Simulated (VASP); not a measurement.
Crystal: K2Os.

```
CELL_PARAMETERS angstrom
0.00000 3.29289 3.29289
3.29289 0.00000 3.29289
3.29289 3.29289 0.00000
ATOMIC_POSITIONS crystal
K 0.25000 0.25000 0.25000
K 0.75000 0.75000 0.75000
Os 0.00000 0.00000 0.00000
```

The cell was generated, and may not be a known phase.

* Program: VASP 6.6.1
* Task: relaxation of cell and atoms
* Functional: PBE
* Potentials or basis: VASP PAW PBE potentials, release 64 (K_sv, Os)
* Cutoff: 600 eV
* k mesh: 4 × 4 × 4
* Occupations: gaussian, width 0.1 eV
* Spin: no spin polarisation

At the start: pressure 19.1 GPa; volume 23.80 Å³/atom.

Where does the relaxation end?

Over 5 steps the energy falls by 668.8 meV/atom and the volume is 41.64 Å³/atom (+74.9 %); space group Fm-3m (No. 225, to 0.1 Å) before and after.

The path:
```tsv
step	energy change (eV)	largest force (eV/Å)	pressure (GPa)	volume (Å³)
1	0.0000	0.0000	19.08	71.41
2	-1.8633	0.0000	2.76	104.89
3	-1.9823	0.0000	0.98	115.45
4	-1.9510	0.0000	-1.11	138.65
5	-2.0065	0.0000	-0.10	124.91
```

Final structure:
```
K Os
1.0
     0.00000    3.96759    3.96759
     3.96759    0.00000    3.96759
     3.96759    3.96759    0.00000
K Os
2 1
Direct
  0.25000 0.25000 0.25000
  0.75000 0.75000 0.75000
  0.00000 0.00000 0.00000
```

Caveat: the k points lie up to 0.34 Å⁻¹ apart in the final cell; the volume moved by over 15 % at a fixed basis, so the end points are rough.

The PBE cell relaxation behind this (3 atoms in its input) took 2.6 min of wall time on one MPI rank of Intel Xeon (Emerald Rapids). Launch command: `mpirun -np 1 vasp_std > vasp.out`. The host was shared with other jobs, which can slow a run.
